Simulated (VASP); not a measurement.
# Si8NO16 (a cell with a defect) in VASP: single point with PBE

Aim: the single point of Si8NO16 (a cell with a defect) with PBE.

All numbers are computed with VASP 6.6.1; they aren't measurements. Logs are shortened: lines on timing, memory, paths and dates and some standing lists are left out, and cuts for length are marked.

## 1. The cell of the first run

The cell holds a defect, 25 atoms: a = 8.726 Å, b = 8.726 Å, c = 7.186 Å, α = 65.69°, β = 65.69°, γ = 48.63°.

## 2. Single point, PBE

INCAR reads:

```
PREC = Accurate ; ENCUT = 520
EDIFF = 1E-6 ; ISMEAR = -1
SIGMA = 0.01 ; LREAL = F
LASPH = T ; NELM = 120
ALGO = Normal ; ISIF = 2
LWAVE = F ; LCHARG = T
GGA = PE ; LELF = T
LVHAR = T ; NELECT = 134.0
NBANDS = 84 ; GGA_COMPAT = F
```

KPOINTS reads:

```
Automatic mesh
0
Gamma
  1 1 1
```

POSCAR reads:

```
Si8NO16
1.0
    0.0000000000      5.0813926900      7.0944098900
    5.0813926900      0.0000000000      7.0944098900
    5.0813926900      5.0813926900      0.0000000000
Si O N
8 16 1
Direct
    0.2454119755      0.2482826452      0.4619931040
    0.7448275219      0.7618529724      0.9413527288
    0.0668131779      0.6672540779      0.1512910048
    0.5703846828      0.1967011051      0.6138445959
    0.4082304003      0.8399720770      0.3523882402
    0.9086636322      0.3451450902      0.8602407900
   -0.0210540722      0.0221275934      0.2846817982
    0.4779947190      0.5362818891      0.7796107033
    0.1128791693      0.2148752227      0.6902986697
    0.5594686565      0.7700093616      0.1319199479
    0.4501810679      0.3832124196      0.7304938702
    0.9488734149      0.8724593246      0.2467602176
    0.4232383759      0.2502914982      0.4798593140
    0.9103155037      0.7441437371      1.0119392001
    0.1914363383      0.8811901546      0.3705424683
    0.7125746704      0.3797361941      0.8368068635
   -0.0218011454      0.1968837836      0.0815636984
    0.5333165046      0.6475530998      0.5275743435
    0.3559057303      0.0599707197      0.3488754622
    0.8651740784      0.5656162420      0.8350544863
    0.3001480600      0.7645282298      0.8603558333
    0.7857864349      0.1567092911      0.4582638453
    0.0773794209      0.4734442643      0.3371612628
    0.6333396326      0.9770217896      0.7751387977
    0.3168078905     -0.4271649198      1.0360716091
```

Potentials or basis: VASP PAW PBE potentials, release 64 (Si, O, N).

The run is started by

```sh
$ cat potpaw_PBE.64/Si/POTCAR potpaw_PBE.64/O/POTCAR potpaw_PBE.64/N/POTCAR > POTCAR
$ mpirun -np 1 vasp_gam > vasp.out
```

OUTCAR:

```text
PREC = Accurate
   ENCUT = 520
   EDIFF = 1E-6
   ISMEAR = -1
   LREAL = F
   LASPH = T
   NELM = 120
   ISIF = 2
   GGA = PE
   NELECT = 134.0

 ion  position               nearest neighbor table
   1  0.245  0.248  0.462-   9 1.61  13 1.62  23 1.62  19 1.63   6 3.05   3 3.06   4 3.15
   2  0.745  0.762  0.941-  24 1.61  10 1.61  14 1.62  20 1.63   5 3.11   6 3.13
   3  0.067  0.667  0.151-  14 1.64  23 1.64  12 1.65  25 1.68   1 3.06   7 3.13
   4  0.570  0.197  0.614-  11 1.61  24 1.62  22 1.62  13 1.63   7 3.08   8 3.13   1 3.15
   5  0.408  0.840  0.352-  18 1.60  10 1.62  15 1.63  19 1.64   8 3.09   2 3.11   7 3.13
   6  0.909  0.345  0.860-  16 1.60   9 1.62  17 1.62  20 1.64   1 3.05   2 3.13   7 3.13
   7  0.979  0.022  0.285-  17 1.62  15 1.62  22 1.62  12 1.63   4 3.08   5 3.13   3 3.13   6 3.13

   8  0.478  0.536  0.780-  16 1.66  21 1.68  11 1.69  18 1.71  25 1.80   5 3.09   4 3.13
   9  0.113  0.215  0.690-   1 1.61   6 1.62
  10  0.559  0.770  0.132-   2 1.61   5 1.62
  11  0.450  0.383  0.730-   4 1.61   8 1.69
  12  0.949  0.872  0.247-   7 1.63   3 1.65
  13  0.423  0.250  0.480-   1 1.62   4 1.63
  14  0.910  0.744  0.012-   2 1.62   3 1.64
[... 8 lines left out ...]
  23  0.077  0.473  0.337-   1 1.62   3 1.64
  24  0.633  0.977  0.775-   2 1.61   4 1.62
  25  0.317  0.573  0.036-  21 1.58   3 1.68   8 1.80

  LATTYP: Found a body centered tetragonal cell.
 ALAT       =     7.1861744579
 C/A-ratio  =     1.9744608015

  Lattice vectors:

 A1 = (  -5.0813926900,   0.0000000000,   7.0944098900)
 A2 = (   5.0813926900,   0.0000000000,   7.0944098900)
 A3 = (   0.0000000000,   5.0813926900,  -7.0944098900)

Analysis of symmetry for initial positions (statically):
=====================================================================
 Subroutine PRICEL returns:
 Original cell was already a primitive cell.

 Routine SETGRP: Setting up the symmetry group for a
 body centered tetragonal supercell.

 Subroutine GETGRP returns: Found  1 space group operations
 (whereof  1 operations were pure point group operations)
 out of a pool of 16 trial point group operations.

The static configuration has the point symmetry C_1 .

Analysis of symmetry for dynamics (positions and initial velocities):
=====================================================================
 Subroutine PRICEL returns:
 Original cell was already a primitive cell.

 Routine SETGRP: Setting up the symmetry group for a
 body centered tetragonal supercell.

 Subroutine GETGRP returns: Found  1 space group operations
 (whereof  1 operations were pure point group operations)
 out of a pool of 16 trial point group operations.

The dynamic configuration has the point symmetry C_1 .

 Subroutine INISYM returns: Found  1 space group operations
 (whereof  1 operations are pure point group operations),
 and found     1 'primitive' translations

----------------------------------------------------------------------------------------

                                     Primitive cell

  volume of cell :     366.3632

  direct lattice vectors                    reciprocal lattice vectors
     0.000000000  5.081392690  7.094409890    -0.098398221  0.098398221  0.070478025
     5.081392690  0.000000000  7.094409890     0.098398221 -0.098398221  0.070478025
     5.081392690  5.081392690  0.000000000     0.098398221  0.098398221 -0.070478025

  length of vectors
     8.726465685  8.726465685  7.186174458     0.155985806  0.155985806  0.155985806

  position of ions in fractional coordinates (direct lattice)
     0.245411975  0.248282645  0.461993104
     0.744827522  0.761852972  0.941352729
     0.066813178  0.667254078  0.151291005
     0.570384683  0.196701105  0.613844596
     0.408230400  0.839972077  0.352388240
     0.908663632  0.345145090  0.860240790
[... 17 lines left out ...]
     0.633339633  0.977021790  0.775138798
     0.316807891  0.572835080  0.036071609

  ion indices of the primitive-cell ions
   primitive index   ion index
                 1           1
                 2           2
                 3           3
                 4           4
                 5           5
                 6           6
[... 17 lines left out ...]
                24          24
                25          25

----------------------------------------------------------------------------------------

 KPOINTS: Automatic mesh

Automatic generation of k-mesh.
 Grid dimensions read from file:
 generate k-points for:    1    1    1

 Generating k-lattice:

  Cartesian coordinates                     Fractional coordinates (reciprocal lattice)
    -0.098398221  0.098398221  0.070478025     1.000000000  0.000000000  0.000000000
     0.098398221 -0.098398221  0.070478025     0.000000000  1.000000000  0.000000000
     0.098398221  0.098398221 -0.070478025    -0.000000000 -0.000000000  1.000000000

  Length of vectors
     0.155985806  0.155985806  0.155985806

  Shift w.r.t. Gamma in fractional coordinates (k-lattice)
     0.000000000  0.000000000  0.000000000

 Subroutine IBZKPT returns following result:
 ===========================================

 Found      1 irreducible k-points:

 Following reciprocal coordinates:
            Coordinates               Weight
  0.000000  0.000000  0.000000      1.000000
   k-points           NKPTS =      1   k-points in BZ     NKDIM =      1   number of bands    NBANDS=     84
   number of dos      NEDOS =    301   number of ions     NIONS =     25
   total plane-waves  NPLWV = 264600
   dimension x,y,z NGX =    70 NGY =   70 NGZ =   54
   dimension x,y,z NGXF=   140 NGYF=  140 NGZF=  108
   ions per type =               8  16   1
   NGX,Y,Z   is equivalent  to a cutoff of  13.34, 13.34, 12.49 a.u.
   NGXF,Y,Z  is equivalent  to a cutoff of  26.67, 26.67, 24.98 a.u.
 SYSTEM =  unknown system
   PREC   = accura    normal or accurate (medium, high low for compatibility)
   ISTART =      0    job   : 0-new  1-cont  2-samecut
   ICHARG =      2    charge: 1-file 2-atom 10-const
   ISPIN  =      1    spin polarized calculation?
   LNONCOLLINEAR =      F non collinear calculations
   LSORBIT =      F    spin-orbit coupling
   LASPH  =      T    aspherical Exc in radial PAW
   ENCUT  =  520.0 eV  38.22 Ry    6.18 a.u.  16.23 16.23 13.36*2*pi/ulx,y,z
   NELM   =    120;   NELMIN=  2; NELMDL= -5     # of ELM steps
   EDIFF  = 0.1E-05   stopping-criterion for ELM
   LREAL  =      F    real-space projection
   EDIFFG = 0.1E-04   stopping-criterion for IOM
   NSW    =      0    number of steps for IOM
   IBRION =     -1    ionic relax: 0-MD 1-quasi-New 2-CG
   NFREE  =      0    steps in history (QN), initial steepest desc. (CG)
   ISIF   =      2    stress and relaxation
   ISYM   =      2    0-nonsym 1-usesym 2-fastsym
   POTIM  = 0.5000    time-step for ionic-motion
   TEBEG  =    0.0;   TEEND  =   0.0 temperature during run
   PSTRESS=    0.0 pullay stress
   NELECT =     134.0000    total number of electrons
   NUPDOWN=      -1.0000    fix difference up-down
   EMIN   =  10.00;   EMAX   =-10.00  energy-range for DOS
   EFERMI =   0.00;   METHOD = LEGACY
   ISMEAR =    -1;   SIGMA  =   0.01  broadening in eV -4-tet -1-fermi 0-gaus
   EFERMI_NEDOS =   21; number of points for ismear=-14 and -15
   IALGO  =     38    algorithm
   IMIX   =      4    mixing-type and parameters
     AMIX     =   0.40;   BMIX     =  1.00
     AMIX_MAG =   1.60;   BMIX_MAG =  1.00
  volume/ion in A,a.u.               =      14.65        98.89
  Fermi-wavevector in a.u.,A,eV,Ry     =   1.170772  2.212439 18.649617  1.370708
  Thomas-Fermi vector in A             =   2.307226
   LORBIT       =      0    0 simple, 1 ext, 2 COOP (PROOUT), +10 PAW based schemes
   GGA     = PE    functional components
   LHFCALC =     F    Hartree Fock is set to
   AEXX    =    0.0000 exact exchange contribution
   IVDW    =     0    specifies the selected vdW correction
   LEPSILON=     F    determine dielectric tensor
   LRPA    =     F    only Hartree local field effects (RPA)
 non-spin polarized calculation
  energy-cutoff  :      520.00
  volume of cell :      366.36
 maximum number of plane-waves:      4932
 NGX is ok and might be reduce to    70

 number of electron     134.0000001 magnetization

 Free energy of the ion-electron system (eV)
  ---------------------------------------------------
  ext. energy  EPLUGINS =         0.00000000
  ---------------------------------------------------
  free energy    TOTEN  =      -190.85114358 eV

  energy without entropy =     -190.85114358  energy(sigma->0) =     -190.85114358

 E-fermi :   2.6454     XC(G=0):  -8.3640

 val. band max:        2.3206617452   @ k =   0.0000   0.0000   0.0000
 cond. band min:       5.5377271953   @ k =   0.0000   0.0000   0.0000
 fundamental gap:      3.2170654501
 Fermi energy:         2.6453971638

 k-point     1 :       0.0000    0.0000    0.0000
  band No.  band energies     occupation
      1     -19.4646      2.00000
      2     -18.6896      2.00000
      3     -18.6660      2.00000
      4     -18.6036      2.00000
      5     -18.5562      2.00000
      6     -18.4212      2.00000
[... 71 lines left out ...]
     78       9.3235      0.00000
     79       9.4432      0.00000
 [bands above 79 left out]

------------------------ aborting loop because EDIFF is reached ----------------------------------------

  FORCE on cell =-STRESS in cart. coord.  units (eV):
  Direction    XX          YY          ZZ          XY          YZ          ZX
  --------------------------------------------------------------------------------------
  -------------------------------------------------------------------------------------
  Total        7.8877947     10.1123436     11.9099406      2.4865239     -2.4752317     -5.9506822
  in kB       34.4948603     44.2232453     52.0844868     10.8740525    -10.8246698    -26.0234908
  external PRESSURE =      43.6008641 kB  Pullay stress =       0.0000000 kB

 VOLUME and BASIS-vectors are now :
 -----------------------------------------------------------------------------
  energy-cutoff  :      520.00
  volume of cell :      366.36
      direct lattice vectors                 reciprocal lattice vectors
     0.000000000  5.081392690  7.094409890    -0.098398221  0.098398221  0.070478025
     5.081392690  0.000000000  7.094409890     0.098398221 -0.098398221  0.070478025
     5.081392690  5.081392690  0.000000000     0.098398221  0.098398221 -0.070478025

 POSITION                                       TOTAL-FORCE (eV/Angst)
 -----------------------------------------------------------------------------------
      3.60919      3.59460      3.50247        -0.030726     -0.005408      0.003145
      8.65466      8.56814     10.68901        -0.012759     -0.043460      0.003238
      4.15935      1.10827      5.20777         0.011637     -0.030188     -0.015295
      4.11870      6.01753      5.44202        -0.003171     -0.022963     -0.010555
      6.05885      3.86500      8.85526        -0.021360     -0.012579     -0.001840
      6.12504      8.98850      8.89503        -0.019044      0.046815      0.005271
[... 17 lines left out ...]
      8.90342      7.15703     11.42456        -0.006550     -0.042342     -0.035450
      3.09409      1.79312      6.31149        -0.008152     -0.013148     -0.049357
 -----------------------------------------------------------------------------------
    total drift:                                0.000318      0.000692     -0.002045

  FREE ENERGIE OF THE ION-ELECTRON SYSTEM (eV)
  ---------------------------------------------------
  free  energy   TOTEN  =      -190.8511435799 eV

  energy  without entropy=     -190.8511435799  energy(sigma->0) =     -190.85114358
```

Run time: 80 s. Hardware: 1 thread of Intel Xeon (Emerald Rapids), shared host; peak memory 0.56 GiB.

What came out:

* Free energy: -190.8511 eV
* Largest force: 0.202 eV/Å

Forces on the atoms (eV/Å):
```
Si  -0.031 -0.005  0.003
Si  -0.013 -0.043  0.003
Si   0.012 -0.030 -0.015
Si  -0.003 -0.023 -0.011
Si  -0.021 -0.013 -0.002
Si  -0.019  0.047  0.005
Si   0.022  0.028  0.006
Si  -0.056  0.065 -0.038
O    0.010  0.017  0.022
O    0.003  0.016 -0.003
O    0.032  0.014  0.018
O   -0.003  0.023 -0.014
O    0.007 -0.038  0.041
O    0.022 -0.027  0.024
O    0.001  0.015  0.003
O   -0.001 -0.005 -0.010
O   -0.006  0.007 -0.015
O   -0.004  0.053 -0.029
O   -0.007  0.025 -0.021
O    0.001  0.019 -0.015
O    0.095 -0.072  0.163
O    0.007  0.021 -0.008
O   -0.033 -0.038 -0.024
O   -0.007 -0.042 -0.035
N   -0.008 -0.013 -0.049
```

Levels at points of the mesh, in eV from the Fermi level:
```tsv
k point	band 63	band 64	band 65	band 66	band 67	band 68	band 69	band 70	band 71	band 72
(0.00, 0.00, 0.00)	-3.01	-2.86	-2.74	-1.93	-0.32	2.89	3.67	5.82	5.99	6.04
```

Caveat: the k points lie up to 0.98 Å⁻¹ apart, too coarse for converged energies, forces and pressures; the cell carries a net charge on a neutralising background, which shifts energy and pressure; the cell is charged against a uniform background, so pressure and absolute levels hang on convention.
